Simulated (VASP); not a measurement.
# SiO2 in VASP: settings compared, part 2 of 2

VASP 6.6.1. Earlier steps stand in the parts before.

### Step 4. Single point, r2SCAN

This run uses another cell than the first one, of 14.31 Å³/atom.

POSCAR

```
SiO2
1.0
    4.9815682831      0.0000000000      0.0000000000
    0.0000000000      4.9815682831      0.0000000000
    0.0000000000      0.0000000000      6.9205384246
Si O
4 8
Direct
    0.8021860528      0.8021860528      0.5000000000
    0.6978139472      0.3021860528      0.2500000000
    0.3021860528      0.6978139472      0.7500000000
    0.1978139472      0.1978139472      0.0000000000
    0.7617215007      0.1087213129      0.4311547043
    0.8912786871      0.2382784993      0.0688452957
    0.1087213129      0.7617215007      0.5688452957
    0.2617215007      0.3912786871      0.8188452957
    0.2382784993      0.8912786871      0.9311547043
    0.7382784993      0.6087213129      0.3188452957
    0.3912786871      0.2617215007      0.1811547043
    0.6087213129      0.7382784993      0.6811547043
```

INCAR.step1

```
ALGO     = Normal         # electronic algorithm
EDIFF    = 1E-4           # SCF threshold, eV
ENCUT    = 520            # plane-wave cutoff, eV
GGA      = PE             # functional
ISMEAR   = -1             # smearing method
LASPH    = T              # aspherical terms in the spheres
LCHARG   = F              # write CHGCAR
LREAL    = F              # projectors in reciprocal space
LWAVE    = T              # write WAVECAR
NBANDS   = 44             # bands
NELM     = 100            # most SCF steps
PREC     = Accurate       # precision mode
SIGMA    = 0.05           # smearing width, eV
```

INCAR.step2

```
ALGO     = Normal         # electronic algorithm
EDIFF    = 1E-7           # SCF threshold, eV
ENCUT    = 520            # plane-wave cutoff, eV
ISIF     = 2              # what is computed and relaxed
ISMEAR   = -1             # smearing method
ISTART   = 1            
LASPH    = T              # aspherical terms in the spheres
LCHARG   = F              # write CHGCAR
LMIXTAU  = T            
LREAL    = F              # projectors in reciprocal space
LWAVE    = F              # write WAVECAR
METAGGA  = R2SCAN         # meta-GGA
NBANDS   = 44             # bands
NELM     = 100            # most SCF steps
PREC     = Accurate       # precision mode
SIGMA    = 0.05           # smearing width, eV
```

KPOINTS

```
k-points
0
Gamma
  6 6 4
```

Launch:

```bash
cat potpaw_PBE.64/Si/POTCAR potpaw_PBE.64/O/POTCAR > POTCAR
cp INCAR.step1 INCAR
mpirun -np 1 vasp_std > vasp.out
cp INCAR.step2 INCAR
mpirun -np 1 vasp_std > vasp.out
```

It took 28 min on 1 thread of Intel Xeon 8259CL, shared host; peak memory 0.4 GiB.

The run converged. Its results:

| Item | Value |
| --- | --- |
| Free energy | -119.1649 eV |
| Pressure | 0.2 GPa |
| Largest force | 0.028 eV/Å |
| Band gap on the k mesh | 6.35 eV |

Forces in eV/Å, atoms in the order of the input:
```
Si   0.020  0.020  0.000
Si  -0.020  0.020  0.000
Si   0.020 -0.020  0.000
Si  -0.020 -0.020  0.000
O    0.000  0.001  0.000
O   -0.001  0.000  0.000
O    0.001  0.000  0.000
O    0.000 -0.001  0.000
O    0.000 -0.001  0.000
O    0.000  0.001  0.000
O   -0.001  0.000  0.000
O    0.001  0.000  0.000
```

Levels at points of the mesh, in eV from the valence-band top:
```tsv
k point	band 30	band 31	band 32	band 33	band 34	band 35
(0.00, 0.00, 0.00)	-0.31	-0.31	0.00	6.35	9.63	9.63
(0.50, 0.00, 0.00)	-0.65	-0.50	-0.50	8.46	8.46	10.04
(0.50, 0.50, 0.00)	-0.60	-0.54	-0.54	9.45	9.45	9.63
(0.00, 0.00, 0.50)	-0.54	-0.40	-0.40	7.63	7.63	10.32
(0.50, 0.00, 0.50)	-0.94	-0.18	-0.18	8.90	8.90	9.60
(0.50, 0.50, 0.50)	-0.62	-0.62	-0.62	9.98	9.98	9.98
```

Caveat: the PAW data sets were made with another functional, which shifts forces and pressure a little. A k mesh can miss the band edges.

### Step 5. Single point, PBE (atoms moved at random)

INCAR

```
SYSTEM = SiO2
  PREC = Accurate
  ENCUT = 520
  EDIFF = 1E-6
  ISMEAR = -1
  SIGMA = 0.05
  LREAL = .FALSE.
  LASPH = .TRUE.
  NELM = 60
  ALGO = Normal
  ISIF = 2
  LWAVE = .FALSE.
  LCHARG = .FALSE.
  GGA = PE
  NBANDS = 44
```

KPOINTS

```
regular mesh
0
G
  6 6 4
  0 0 0
```

POSCAR

```
SiO2
1.0
    4.9755888200      0.0000000000      0.0000000000
    0.0000000000      4.9755888200      0.0000000000
    0.0000000000      0.0000000000      6.9008894400
Si O
4 8
Direct
    0.8107410000      0.8093440000      0.5011370000
    0.6885420000      0.3043940000      0.2505630000
    0.3016110000      0.6975440000      0.7504840000
    0.1951500000      0.1957190000      0.0035760000
    0.7695450000      0.1100210000      0.4331820000
    0.8820970000      0.2367280000      0.0660230000
    0.1195680000      0.7652270000      0.5651360000
    0.2653120000      0.3742430000      0.8160630000
    0.2357270000      0.8816850000      0.9310390000
    0.7284650000      0.6196990000      0.3250510000
    0.3948800000      0.2580040000      0.1831410000
    0.6194630000      0.7436860000      0.6796210000
```

Launch:

```bash
cat potpaw_PBE.64/Si/POTCAR potpaw_PBE.64/O/POTCAR > POTCAR
mpirun -np 1 vasp_std > vasp.out
```

It took 9.1 min on 1 thread of Intel Xeon Platinum 8259CL at 2.50GHz (Skylake/Cascade Lake), shared host; peak memory 0.54 GiB.

It converged, with:

```yaml
Free_energy: -94.5053 eV
Pressure: 3.8 GPa
Largest_force: 3.408 eV/Å
Band_gap_on_the_k_mesh: 5.61 eV
```

Forces in eV/Å, atoms in the order of the input:
```
Si   0.040 -0.549  0.275
Si   2.874  1.026  1.516
Si   1.861 -1.644 -0.710
Si  -0.433 -0.871 -0.520
O   -0.220  1.891 -0.735
O    0.471  0.119  0.088
O    0.052 -0.089 -0.336
O    0.265  1.744 -0.715
O   -0.374  1.141  1.544
O   -0.224 -1.968 -1.719
O   -2.558 -0.307 -0.467
O   -1.754 -0.494  1.778
```

Stress tensor (GPa, compression positive):
```
 4.52 -0.07  1.49
-0.07  0.70  0.38
 1.49  0.38  6.11
```

Levels at points of the mesh, in eV from the valence-band top:
```
           k point  band 28  band 29  band 30  band 31  band 32  band 33  band 34  band 35  band 36  band 37
(0.00, 0.00, 0.00)    -1.17    -0.70    -0.33    -0.24     0.00     5.61     8.59     8.68     9.13     9.28
(0.50, 0.00, 0.00)    -0.89    -0.69    -0.56    -0.49    -0.35     7.52     7.79     9.07     9.17     9.56
(0.00, 0.50, 0.00)    -0.95    -0.77    -0.74    -0.43    -0.37     7.58     7.71     8.95     9.13     9.56
(0.50, 0.50, 0.00)    -1.21    -0.76    -0.63    -0.47    -0.38     8.50     8.52     8.70     8.81     9.51
(0.00, 0.00, 0.50)    -0.80    -0.61    -0.49    -0.35    -0.30     6.76     6.96     9.13     9.30     9.64
(0.50, 0.00, 0.50)    -0.94    -0.91    -0.75    -0.27    -0.09     7.77     8.05     8.86     8.92     9.28
(0.00, 0.50, 0.50)    -1.09    -0.95    -0.82    -0.20    -0.14     7.80     8.03     8.81     9.05     9.21
(0.50, 0.50, 0.50)    -1.29    -0.72    -0.63    -0.55    -0.41     8.87     9.01     9.04     9.19     9.51
```

Caveat: the cell differs from its parent crystal (atoms moved at random); the stress differs along the axes, from 1 to 6 GPa; forces of over 1 eV/Å act on the atoms, so gaps and moduli don't describe the material at rest.

### Step 6. Single point, PBEsol

INCAR

```
PREC     = Accurate       # precision mode
ENCUT    = 520            # plane-wave cutoff, eV
EDIFF    = 1E-7           # SCF threshold, eV
ISMEAR   = -1             # smearing method
SIGMA    = 0.05           # smearing width, eV
LREAL    = False          # projectors in reciprocal space
LASPH    = True           # aspherical terms in the spheres
NELM     = 60             # most SCF steps
ALGO     = Normal         # electronic algorithm
ISIF     = 2              # what is computed and relaxed
LWAVE    = False          # write WAVECAR
LCHARG   = False          # write CHGCAR
GGA      = PS             # functional
NBANDS   = 44             # bands
```

KPOINTS

```
regular mesh
0
Gamma
  6 6 4
```

POSCAR

```
SiO2
1.0
    4.9755888200      0.0000000000      0.0000000000
    0.0000000000      4.9755888200      0.0000000000
    0.0000000000      0.0000000000      6.9008894400
Si O
4 8
Direct
    0.8032465600      0.8032465600      0.5000000000
    0.6967534400      0.3032465600      0.2500000000
    0.3032465600      0.6967534400      0.7500000000
    0.1967534400      0.1967534400      0.0000000000
    0.7617576300      0.1103870700      0.4320415600
    0.8896129300      0.2382423700      0.0679584400
    0.1103870700      0.7617576300      0.5679584400
    0.2617576300      0.3896129300      0.8179584400
    0.2382423700      0.8896129300      0.9320415600
    0.7382423700      0.6103870700      0.3179584400
    0.3896129300      0.2617576300      0.1820415600
    0.6103870700      0.7382423700      0.6820415600
```

Potentials or basis: VASP PAW PBE potentials, release 64 (Si, O).

Launch:

```bash
cat potpaw_PBE.64/Si/POTCAR potpaw_PBE.64/O/POTCAR > POTCAR
mpirun -np 1 vasp_std > vasp.out
```

OUTCAR:

```text
PREC = Accurate
   ENCUT = 520
   EDIFF = 1E-7
   ISMEAR = -1
   LREAL = False
   LASPH = True
   NELM = 60
   ISIF = 2
   GGA = PS

 ion  position               nearest neighbor table
   1  0.803  0.803  0.500-   5 1.61   7 1.61  10 1.61  12 1.61   2 3.07   3 3.07   2 3.07   3 3.07

   2  0.697  0.303  0.250-  10 1.61  11 1.61   5 1.61   6 1.61   1 3.07   4 3.07   1 3.07   4 3.07

   3  0.303  0.697  0.750-   8 1.61  12 1.61   9 1.61   7 1.61   1 3.07   4 3.07   4 3.07   1 3.07

   4  0.197  0.197  0.000-   6 1.61   9 1.61   8 1.61  11 1.61   2 3.07   3 3.07   3 3.07   2 3.07

   5  0.762  0.110  0.432-   1 1.61   2 1.61
   6  0.890  0.238  0.068-   4 1.61   2 1.61
   7  0.110  0.762  0.568-   1 1.61   3 1.61
   8  0.262  0.390  0.818-   3 1.61   4 1.61
   9  0.238  0.890  0.932-   4 1.61   3 1.61
  10  0.738  0.610  0.318-   2 1.61   1 1.61
  11  0.390  0.262  0.182-   2 1.61   4 1.61
  12  0.610  0.738  0.682-   3 1.61   1 1.61

  LATTYP: Found a simple tetragonal cell.
 ALAT       =     4.9755888200
 C/A-ratio  =     1.3869493018

  Lattice vectors:
[... 215 lines left out ...]
      6     -17.1592      2.00000
[... 1117 lines left out ...]
     43      11.4604      0.00000
     44      11.4608      0.00000

 [... further k-points ...]

------------------------ aborting loop because EDIFF is reached ----------------------------------------

  FORCE on cell =-STRESS in cart. coord.  units (eV):
  Direction    XX          YY          ZZ          XY          YZ          ZX
  --------------------------------------------------------------------------------------
  -------------------------------------------------------------------------------------
  Total        3.0618361      3.0618361      3.2520700      0.0000000      0.0000000      0.0000000
  in kB       28.7143170     28.7143170     30.4983559      0.0000000      0.0000000      0.0000000
  external PRESSURE =      29.3089967 kB  Pullay stress =       0.0000000 kB

 VOLUME and BASIS-vectors are now :
 -----------------------------------------------------------------------------
  energy-cutoff  :      520.00
  volume of cell :      170.84
      direct lattice vectors                 reciprocal lattice vectors
     4.975588820  0.000000000  0.000000000     0.200981238  0.000000000  0.000000000
     0.000000000  4.975588820  0.000000000     0.000000000  0.200981238  0.000000000
     0.000000000  0.000000000  6.900889440     0.000000000  0.000000000  0.144908857

 POSITION                                       TOTAL-FORCE (eV/Angst)
 -----------------------------------------------------------------------------------
      3.99662      3.99662      3.45044        -0.031708     -0.031708      0.000000
      3.46676      1.50883      1.72522         0.031708     -0.031708     -0.000000
      1.50883      3.46676      5.17567        -0.031708      0.031708      0.000000
      0.97896      0.97896      0.00000         0.031708      0.031708      0.000000
      3.79019      0.54924      2.98147         0.031394      0.105184      0.142806
      4.42635      1.18540      0.46897        -0.105184     -0.031394     -0.142806
      0.54924      3.79019      3.91942         0.105184      0.031394     -0.142806
      1.30240      1.93855      5.64464         0.031394     -0.105184     -0.142806
      1.18540      4.42635      6.43192        -0.031394     -0.105184      0.142806
      3.67319      3.03704      2.19420        -0.031394      0.105184     -0.142806
      1.93855      1.30240      1.25625        -0.105184      0.031394      0.142806
      3.03704      3.67319      4.70669         0.105184     -0.031394      0.142806
 -----------------------------------------------------------------------------------
    total drift:                                0.000000     -0.000000     -0.000000

  FREE ENERGIE OF THE ION-ELECTRON SYSTEM (eV)
  ---------------------------------------------------
  free  energy   TOTEN  =       -98.6539193186 eV

  energy  without entropy=      -98.6539193185  energy(sigma->0) =      -98.65391932
```

Run time: 2.4 min. Hardware: 1 thread of Intel Xeon Platinum 8488C (Sapphire Rapids), shared host; peak memory 0.36 GiB.

Results:

| Item | Value |
| --- | --- |
| Free energy | -98.6539 eV |
| Pressure | 2.9 GPa |
| Largest force | 0.180 eV/Å |
| Band gap on the k mesh | 5.67 eV |

Forces on the atoms (eV/Å):
```
Si  -0.032 -0.032  0.000
Si   0.032 -0.032  0.000
Si  -0.032  0.032  0.000
Si   0.032  0.032  0.000
O    0.031  0.105  0.143
O   -0.105 -0.031 -0.143
O    0.105  0.031 -0.143
O    0.031 -0.105 -0.143
O   -0.031 -0.105  0.143
O   -0.031  0.105 -0.143
O   -0.105  0.031  0.143
O    0.105 -0.031  0.143
```

Stress tensor (GPa, compression positive):
```
2.87 0.00 0.00
0.00 2.87 0.00
0.00 0.00 3.05
```

Levels at points of the mesh, in eV from the valence-band top:
```csv
k point,band 30,band 31,band 32,band 33,band 34,band 35
"(0.00, 0.00, 0.00)",-0.31,-0.31,0.00,5.67,8.71,8.71
"(0.50, 0.00, 0.00)",-0.66,-0.50,-0.50,7.72,7.72,9.16
"(0.50, 0.50, 0.00)",-0.60,-0.54,-0.54,8.65,8.65,8.76
"(0.00, 0.00, 0.50)",-0.55,-0.39,-0.39,6.93,6.93,9.27
"(0.50, 0.00, 0.50)",-0.93,-0.18,-0.18,8.01,8.01,8.97
"(0.50, 0.50, 0.50)",-0.61,-0.61,-0.61,9.15,9.15,9.15
```

Caveat: the PAW data sets were made with another functional, which shifts forces and pressure a little. A k mesh can miss the band edges.

### Step 7. Summary

| task | level | cell | cutoff (eV) | gap on the mesh (eV) | pressure (GPa) | largest force (eV/Å) |
| --- | --- | --- | --- | --- | --- | --- |
| relaxation of cell and atoms | RPBE+D3(BJ) | relaxed from a = 4.976, b = 4.976, c = 6.901 Å, 12 atoms, atomic positions A | 600 | 5.98 | 0.0 | 0.01 |
| single point | PBEsol | a = 5.031, b = 5.031, c = 7.013 Å, 12 atoms, atomic positions B | 520 | 5.57 | 0.5 | 0.03 |
| single point | r2SCAN | a = 4.982, b = 4.982, c = 6.921 Å, 12 atoms, atomic positions C | 520 | 6.35 | 0.2 | 0.03 |
| single point | PBE | a = 4.976, b = 4.976, c = 6.901 Å, 12 atoms, atomic positions D | 520 | 5.61 | 3.8 | 3.41 |
| single point | PBEsol | a = 4.976, b = 4.976, c = 6.901 Å, 12 atoms, atomic positions A | 520 | 5.67 | 2.9 | 0.18 |

Alike in all rows: potentials or basis VASP PAW PBE potentials, release 64 (Si, O); no spin polarisation; k mesh 6 × 6 × 4; smearing fermi-dirac 0.05 eV.

Caveats: the PAW data sets were made with another functional, which shifts forces and pressure a little (at least some runs); the stress differs along the axes, from 1 to 6 GPa (at least some runs); forces of over 1 eV/Å act on the atoms, so gaps and moduli don't describe the material at rest (at least some runs).

Absolute energies hang on the potentials; compare differences alone.
